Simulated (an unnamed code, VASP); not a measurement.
## One calculation of Re, two programs

File INCAR:

```
SYSTEM = Re
  PREC = Accurate
  ENCUT = 520
  EDIFF = 1E-6
  ISMEAR = 1
  SIGMA = 0.1
  LREAL = .FALSE.
  LASPH = .TRUE.
  NELM = 120
  ALGO = Normal
  ISIF = 2
  LWAVE = .FALSE.
  LCHARG = .FALSE.
  LDIPOL = .TRUE.
  IDIPOL = 3
  DIPOL = 0.5 0.5 0.430
  GGA = PS
  IVDW = 13
  NBANDS = 42
  GGA_COMPAT = .FALSE.
  NELMDL = -8
```

The input KPOINTS:

```
Automatic mesh
0
G
  9 9 1
  0 0 0
```

POSCAR

```
Re
1.0
    0.0000000000      4.7503624215      0.0000000000
   -4.1139345342     -2.3751812108      0.0000000000
    0.0000000000      0.0000000000     21.3219827856
Re
9
Direct
    0.6666666667      0.6666666667      0.3282996741
    0.3333333333      1.0000000000      0.3282996741
    0.0000000000      0.3333333333      0.3282996741
    0.3335940633      0.3333333333      0.4297637182
    0.0000000000      0.6669273966      0.4297637182
    0.6664059367      0.9997392700      0.4297637182
    0.6666666667      0.6666666667      0.5309926025
    0.3333333333      1.0000000000      0.5309926025
    0.0000000000      0.3333333333      0.5305080332
```

Input for the unnamed code:

```yaml
crystal:
  lattice:
    - [0.0, 4.7503624215, 0.0]
    - [-4.1139345342, -2.3751812108, 0.0]
    - [0.0, 0.0, 21.3219827856]
  atoms:
    - { symbol: Re, position: [0.6666666667, 0.6666666667, 0.3282996741] }
    - { symbol: Re, position: [0.3333333333, 1.0, 0.3282996741] }
    - { symbol: Re, position: [0.0, 0.3333333333, 0.3282996741] }
    - { symbol: Re, position: [0.3335940633, 0.3333333333, 0.4297637182] }
    - { symbol: Re, position: [0.0, 0.6669273966, 0.4297637182] }
    - { symbol: Re, position: [0.6664059367, 0.99973927, 0.4297637182] }
    - { symbol: Re, position: [0.6666666667, 0.6666666667, 0.5309926025] }
    - { symbol: Re, position: [0.3333333333, 1.0, 0.5309926025] }
    - { symbol: Re, position: [0.0, 0.3333333333, 0.5305080332] }
basis:
  ecutwfc: 420
kpoints:
  mp_grid: { grid: [9, 9, 1] }
hamiltonian:
  xc: pbesol
  dispersion: d4
  pseudopotentials: { kind: paw, paw: { folder: soft_1 } }
scf:
  occupations: { method: methfessel_paxton, width: 0.1 }
  n_extra_bands: 12
  max_iter: 160
output:
  forces: true
  eigenvalues: true
  write_density: true
  write_potential: true
  elf: true
  volumetric_format: npy
efield:
  axis: 3
  dipole_correction: true
```

Alike in both runs: task single point; functional PBEsol; dispersion D4; k mesh 9 × 9 × 1; occupations methfessel-paxton of order 1, width 0.1 eV; no spin polarisation.

```csv
,VASP,unnamed code
version,VASP 6.6.1,unnamed code
potentials or method,"VASP PAW PBE potentials, release 64 (Re)","scalar-relativistic, plane waves, PAW"
plane-wave cutoff (eV),520,420
valence electrons in the cell,63,135
```

|  | VASP | unnamed code | unnamed code less VASP |
| --- | --- | --- | --- |
| gap on the k mesh at the Fermi level (eV) | none | none | - |
| rms of the force components (eV/Å) | 0.029 | 0.032 | +0.0032 |

VASP's potentials were made for PBE, not for PBEsol, and the unnamed code warns of the same on its side. Atom by atom the forces differ by 0.009 eV/Å (rms over components). A gap of «none» marks a metal or a gap that the smearing closes. VASP's potentials hold 63 valence electrons a cell and the unnamed code's 135, so a difference there can come from the potentials and not from the codes. The unnamed code's warnings: xc potential rough in thin density.

Spin-orbit coupling is off throughout.

Time and hardware:

- unnamed code: 18 s of wall time on 4 threads of an Arm Neoverse V1, started by `dft run input.yaml --threads 4 --pin off --max-ram 11264MiB --backend cpu --events-out ev --progress --plain --runs-dir out`.

Each time is that of a single run on a shared host, so it is rough. A time includes anything else that the run computed. The unnamed code was a development build. These times show the scale of the cost.
